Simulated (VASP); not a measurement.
# In2C in VASP: further runs, part 2 of 2

VASP 6.6.1. Earlier steps stand in the parts before.

## Step 3: Single point, PBE

This run uses another cell than the first one, of 18.33 Å³/atom.

INCAR reads:

```
PREC     = Accurate       # precision mode
ENCUT    = 520            # plane-wave cutoff, eV
EDIFF    = 1E-7           # SCF threshold, eV
ISMEAR   = 0              # smearing method
SIGMA    = 0.2            # smearing width, eV
LREAL    = F              # projectors in reciprocal space
LASPH    = T              # aspherical terms in the spheres
NELM     = 60             # most SCF steps
ALGO     = Normal         # electronic algorithm
ISIF     = 2              # what is computed and relaxed
LWAVE    = F              # write WAVECAR
LCHARG   = T              # write CHGCAR
GGA      = PE             # functional
LELF     = T              # ELF
LVHAR    = T            
NBANDS   = 39             # bands
```

KPOINTS reads:

```
Automatic mesh
0
Gamma
  6 4 4
```

POSCAR reads:

```
In2C
1.0
   -3.5511975591      0.0000613321     -0.0025392710
   -0.0030373302     -0.0096724828     -5.0131761642
    0.0003786951     -6.1783983959     -0.0121231350
In C
4 2
Direct
    0.9994881279      0.2473441222      0.6660153864
    0.4995078598      0.2473391568      0.1660289160
    0.5004975542      0.7526698931      0.8339911542
    1.0004682586      0.7526248118      0.3339894525
    0.0000454364      0.0000655541      0.0000009850
    0.4999927629      0.9999564619      0.4999741060
```

Potentials or basis: VASP PAW PBE potentials, release 64 (In_d, C).

The run is started by

```bash
$ cat potpaw_PBE.64/In_d/POTCAR potpaw_PBE.64/C/POTCAR > POTCAR
$ mpirun -np 1 vasp_std > vasp.out
```

OUTCAR:

```text
PREC = Accurate
   ENCUT = 520
   EDIFF = 1E-7
   ISMEAR = 0
   LREAL = F
   LASPH = T
   NELM = 60
   ISIF = 2
   GGA = PE

 ion  position               nearest neighbor table
   1  0.999  0.247  0.666-   6 2.40   6 2.40   5 2.40   3 3.22   3 3.22   4 3.22   4 3.25   3 3.26
                             3 3.27   2 3.56   2 3.56   2 3.56   2 3.56
   2  0.500  0.247  0.166-   5 2.40   5 2.40   6 2.40   4 3.22   4 3.22   3 3.22   3 3.25   4 3.26
                             4 3.27   1 3.56   1 3.56   1 3.56   1 3.56
   3  0.500  0.753  0.834-   5 2.40   5 2.40   6 2.40   1 3.22   1 3.22   2 3.22   2 3.25   1 3.26
                             1 3.27   4 3.56   4 3.56   4 3.56   4 3.56
   4  0.000  0.753  0.334-   6 2.40   6 2.40   5 2.40   2 3.22   2 3.22   1 3.22   1 3.25   2 3.26
                             2 3.27   3 3.56   3 3.56   3 3.56   3 3.56
   5  0.000  0.000  0.000-   2 2.40   3 2.40   2 2.40   3 2.40   1 2.40   4 2.40
   6  0.500  1.000  0.500-   4 2.40   4 2.40   1 2.40   1 2.40   2 2.40   3 2.40

  LATTYP: Found a triclinic cell.
 ALAT       =     6.1397082856
 B/A-ratio  =     0.5783985659
 C/A-ratio  =     1.0063035594
 COS(alpha) =     0.0000771610
 COS(beta)  =     0.0032221452
 COS(gamma) =     0.5773200432

  Lattice vectors:

 A1 = (   3.5481602289,  -0.0097338149,  -5.0106368932)
 A2 = (   3.5511975591,  -0.0000613321,   0.0025392710)
 A3 = (   0.0003786951,  -6.1783983959,  -0.0121231350)

Analysis of symmetry for initial positions (statically):
=====================================================================
 Subroutine PRICEL returns:
 Original cell was already a primitive cell.

 Routine SETGRP: Setting up the symmetry group for a
 triclinic supercell.

 Subroutine GETGRP returns: Found  1 space group operations
 (whereof  1 operations were pure point group operations)
 out of a pool of  2 trial point group operations.

The static configuration has the point symmetry C_1 .

Analysis of symmetry for dynamics (positions and initial velocities):
=====================================================================
 Subroutine PRICEL returns:
[... 142 lines left out ...]
   GGA     = PE    functional components
   LHFCALC =     F    Hartree Fock is set to
   AEXX    =    0.0000 exact exchange contribution
   IVDW    =     0    specifies the selected vdW correction
   LEPSILON=     F    determine dielectric tensor
   LRPA    =     F    only Hartree local field effects (RPA)
 non-spin polarized calculation
 Gauss-broadening in eV      SIGMA  =   0.20
  energy-cutoff  :      520.00
  volume of cell :      109.99
 maximum number of plane-waves:      2990
 NGX is ok and might be reduce to    28
   NGX = 13   NGY = 19   NGZ = 23

 number of electron      59.9999984 magnetization

 Free energy of the ion-electron system (eV)
  ---------------------------------------------------
  ext. energy  EPLUGINS =         0.00000000
  ---------------------------------------------------
  free energy    TOTEN  =       -23.44799273 eV

  energy without entropy =      -23.41970236  energy(sigma->0) =      -23.43384755

 E-fermi :   7.9997     XC(G=0): -10.8389

 val. band max:        7.9723060124   @ k =   0.0000   0.0000   0.0000
 cond. band min:       8.0089531194   @ k =   0.1667  -0.0000   0.0000
 fundamental gap:      0.0366471070
 Fermi energy:         7.9997371642

 k-point     1 :       0.0000    0.0000    0.0000
  band No.  band energies     occupation
      1      -6.8839      2.00000
      2      -6.5941      2.00000
      3      -6.5735      2.00000
      4      -6.5467      2.00000
      5      -6.4556      2.00000
      6      -6.4490      2.00000
[... 997 lines left out ...]
     38      12.9983      0.00000
     39      15.7814      0.00000

 [... further k-points ...]

------------------------ aborting loop because EDIFF is reached ----------------------------------------

  FORCE on cell =-STRESS in cart. coord.  units (eV):
  Direction    XX          YY          ZZ          XY          YZ          ZX
  --------------------------------------------------------------------------------------
  -------------------------------------------------------------------------------------
  Total        0.0108386      0.0236355     -0.0551219      0.0077945     -0.0019876     -0.0201667
  in kB        0.1578786      0.3442817     -0.8029216      0.1135370     -0.0289517     -0.2937542
  external PRESSURE =      -0.1002538 kB  Pullay stress =       0.0000000 kB

 VOLUME and BASIS-vectors are now :
 -----------------------------------------------------------------------------
  energy-cutoff  :      520.00
  volume of cell :      109.99
      direct lattice vectors                 reciprocal lattice vectors
    -3.551197559  0.000061332 -0.002539271    -0.281595270 -0.000017595  0.000170644
    -0.003037330 -0.009672483 -5.013176164     0.000142641  0.000391415 -0.199475180
     0.000378695 -6.178398396 -0.012123135    -0.000003019 -0.161854857  0.000312287

 POSITION                                       TOTAL-FORCE (eV/Angst)
 -----------------------------------------------------------------------------------
     -3.54988     -4.11724     -1.25059        -0.000917     -0.003116     -0.001891
     -1.77454     -1.02815     -1.24324        -0.000954     -0.003297     -0.002444
     -1.77934     -5.15998     -3.78465         0.000521      0.003406      0.002129
     -0.00382     -2.07080     -3.77709         0.000453      0.003977      0.001645
     -0.00016     -0.00001     -0.00033         0.000754      0.000121      0.001358
     -1.77842     -3.09868     -5.02029         0.000144     -0.001092     -0.000797
 -----------------------------------------------------------------------------------
    total drift:                                0.000007     -0.000009      0.000001

  FREE ENERGIE OF THE ION-ELECTRON SYSTEM (eV)
  ---------------------------------------------------
  free  energy   TOTEN  =       -23.4479927305 eV

  energy  without entropy=      -23.4197023605  energy(sigma->0) =      -23.43384755
```

OSZICAR:

```text
N       E                     dE             d eps       ncg     rms          rms(c)
DAV:   1     0.614268414229E+03    0.61427E+03   -0.28662E+04  4063   0.217E+03
DAV:   2     0.564745703517E+02   -0.55779E+03   -0.54313E+03  4056   0.518E+02
DAV:   3    -0.222003599253E+02   -0.78675E+02   -0.76183E+02  4822   0.200E+02
DAV:   4    -0.276735090316E+02   -0.54731E+01   -0.54238E+01  5317   0.514E+01
DAV:   5    -0.278007306892E+02   -0.12722E+00   -0.12715E+00  5159   0.786E+00    0.132E+01
DAV:   6    -0.233328641799E+02    0.44679E+01   -0.22075E+01  6177   0.381E+01    0.823E+00
DAV:   7    -0.234790152165E+02   -0.14615E+00   -0.36613E+00  4474   0.832E+00    0.300E+00
DAV:   8    -0.234586522876E+02    0.20363E-01   -0.38756E-01  6163   0.255E+00    0.153E+00
DAV:   9    -0.234515250470E+02    0.71272E-02   -0.48701E-02  5534   0.165E+00    0.700E-01
DAV:  10    -0.234477271587E+02    0.37979E-02   -0.11537E-02  6515   0.729E-01    0.171E-01
DAV:  11    -0.234479549414E+02   -0.22778E-03   -0.20425E-03  5088   0.224E-01    0.142E-01
DAV:  12    -0.234479898308E+02   -0.34889E-04   -0.10388E-04  5772   0.859E-02    0.319E-02
DAV:  13    -0.234479932335E+02   -0.34028E-05   -0.23895E-05  5597   0.422E-02    0.437E-02
DAV:  14    -0.234479931496E+02    0.83933E-07   -0.36356E-06  5675   0.159E-02    0.610E-03
DAV:  15    -0.234479930142E+02    0.13542E-06   -0.23721E-07  3863   0.346E-03    0.304E-03
DAV:  16    -0.234479927290E+02    0.28517E-06   -0.32297E-07  4063   0.330E-03    0.101E-03
DAV:  17    -0.234479927305E+02   -0.14752E-08   -0.29959E-08  2819   0.163E-03
   1 F= -.23447993E+02 E0= -.23433848E+02  d E =-.282904E-01
```

It took 2.2 min on 1 thread of Intel Xeon 6975P-C (Granite Rapids), shared host; peak memory 0.31 GiB.

Results:

```yaml
Free_energy: -23.4480 eV
Pressure: 0.0 GPa
Largest_force: 0.004 eV/Å
Band_gap_on_the_k_mesh: zero (bands 30 and 31 overlap by 1.42 eV)
```

Forces in eV/Å, atoms in the order of the input:
```
In  -0.001 -0.003 -0.002
In  -0.001 -0.003 -0.002
In   0.001  0.003  0.002
In   0.000  0.004  0.002
C    0.001  0.000  0.001
C    0.000 -0.001 -0.001
```

Stress tensor (GPa, compression positive):
```
 0.02  0.01 -0.03
 0.01  0.03  0.00
-0.03  0.00 -0.08
```

Caveat: spin-orbit coupling is left out, which moves the levels of the heavy elements.

## Step 4: Single point, PBE

INCAR reads:

```
PREC     = Accurate       # precision mode
ENCUT    = 520            # plane-wave cutoff, eV
EDIFF    = 1E-6           # SCF threshold, eV
ISMEAR   = 0              # smearing method
SIGMA    = 0.1            # smearing width, eV
LREAL    = F              # projectors in reciprocal space
LASPH    = T              # aspherical terms in the spheres
NELM     = 100            # most SCF steps
ALGO     = Normal         # electronic algorithm
ISIF     = 2              # what is computed and relaxed
LWAVE    = F              # write WAVECAR
LCHARG   = F              # write CHGCAR
GGA      = PE             # functional
NBANDS   = 22             # bands
```

KPOINTS reads:

```
regular mesh
0
Gamma
  18 18 10
```

POSCAR reads:

```
In2C
1.0
    3.5636319724      0.0000000000      0.0000000000
   -1.7818159862      3.0861958178      0.0000000000
    0.0000000000      0.0000000000      5.0114657100
In C
2 1
Direct
    0.3333333333      0.6666666667      0.7528089476
    0.6666666667      0.3333333333      0.2471910524
    0.0000000000      0.0000000000      0.0000000000
```

The run is started by

```bash
$ cat potpaw_PBE.64/In_d/POTCAR potpaw_PBE.64/C/POTCAR > POTCAR
$ mpirun -np 1 vasp_std > vasp.out
```

Wall time 2.7 min (1 thread of Intel Xeon 6975P-C (Granite Rapids), shared host); peak memory 0.44 GiB.

The run converged. Its results:

* Free energy: -11.6962 eV
* Pressure: 0.1 GPa
* Largest force: 0.009 eV/Å
* Band gap on the k mesh: zero (bands 15 and 16 overlap by 2.84 eV)

Forces in eV/Å, atoms in the order of the input:
```
In   0.000  0.000 -0.009
In   0.000  0.000  0.009
C    0.000  0.000  0.000
```

Levels at points of the mesh, in eV from the Fermi level:
```csv
k point,band 13,band 14,band 15,band 16,band 17,band 18
"(0.00, 0.00, 0.00)",-4.55,0.07,0.07,2.73,4.93,5.89
"(0.50, 0.00, 0.00)",-2.19,-1.59,-1.18,-0.62,1.27,4.49
"(0.00, 0.00, 0.50)",0.04,0.04,0.43,0.45,5.73,6.98
"(0.50, 0.00, 0.50)",-3.86,-3.69,-1.24,2.19,2.28,4.56
```

Caveat: spin-orbit coupling is left out, which moves the levels of the heavy elements.

## Step 5: The runs side by side

```tsv
cell	k mesh	smearing	gap on the mesh (eV)	pressure (GPa)	largest force (eV/Å)
a = 3.564, b = 5.011, c = 6.172 Å, 6 atoms, atomic positions A	6 × 4 × 4	gaussian 0.2 eV	none	-0.2	0.01
a = 3.551, b = 5.013, c = 6.178 Å, angles 89.8, 90.0, 89.9°, 6 atoms, atomic positions B	6 × 4 × 4	gaussian 0.2 eV	none	0.0	-
a = 3.564, b = 3.564, c = 5.011 Å, angles 90.0, 90.0, 120.0°, 3 atoms, atomic positions C	18 × 18 × 10	gaussian 0.1 eV	none	0.1	0.01
```

Alike in all rows: task single point; level PBE; potentials or basis VASP PAW PBE potentials, release 64 (In_d, C); no spin polarisation; cutoff (eV) 520.

Caveats: spin-orbit coupling is left out, which moves the levels of the heavy elements.

Absolute energies hang on the potentials; compare differences alone.

The gap in the log of VASP goes by the Fermi energy; the results here count the filled bands.